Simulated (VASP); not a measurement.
A run of VASP 6.6.1:

The input INCAR:

```
PREC     = Accurate       # precision mode
ENCUT    = 400            # plane-wave cutoff, eV
EDIFF    = 1E-8           # SCF threshold, eV
ISMEAR   = -1             # smearing method
SIGMA    = 0.02           # smearing width, eV
LREAL    = F              # projectors in reciprocal space
LASPH    = T              # aspherical terms in the spheres
NELM     = 120            # most SCF steps
ALGO     = Normal         # electronic algorithm
ISIF     = 2              # what is computed and relaxed
LWAVE    = F              # write WAVECAR
LCHARG   = F              # write CHGCAR
GGA      = CA             # functional
LEFG     = T            
NBANDS   = 14             # bands
GGA_COMPAT= F
```

Contents of KPOINTS:

```
regular mesh
0
Gamma
  10 10 10
```

The input POSCAR:

```
NaCl
1.0
    2.8600000000      0.0000000000      0.0000000000
    0.0000000000      2.8600000000      0.0000000000
    0.0000000000      0.0000000000      2.8600000000
Na Cl
1 1
Direct
    0.0000000000      0.0000000000      0.0000000000
    0.5000000000      0.5000000000      0.5000000000
```

Potentials or basis: VASP PAW LDA potentials, release 64 (Na_pv, Cl).

Launch:

```bash
$ cat potpaw_LDA.64/Na_pv/POTCAR potpaw_LDA.64/Cl/POTCAR > POTCAR
$ mpirun -np 1 vasp_std > vasp.out
```

Hardware: 1 thread of Intel(R) Xeon(R) Platinum 8259CL CPU @ 2.50GHz (Skylake/Cascade Lake), on a shared host.

Q: How long does it take, and how much memory?

A: Wall time 15 s on 1 thread of Intel(R) Xeon(R) Platinum 8259CL CPU @ 2.50GHz (Skylake/Cascade Lake) (shared host), peak memory 0.12 GiB. Counts: scf iterations 13, k points 56.
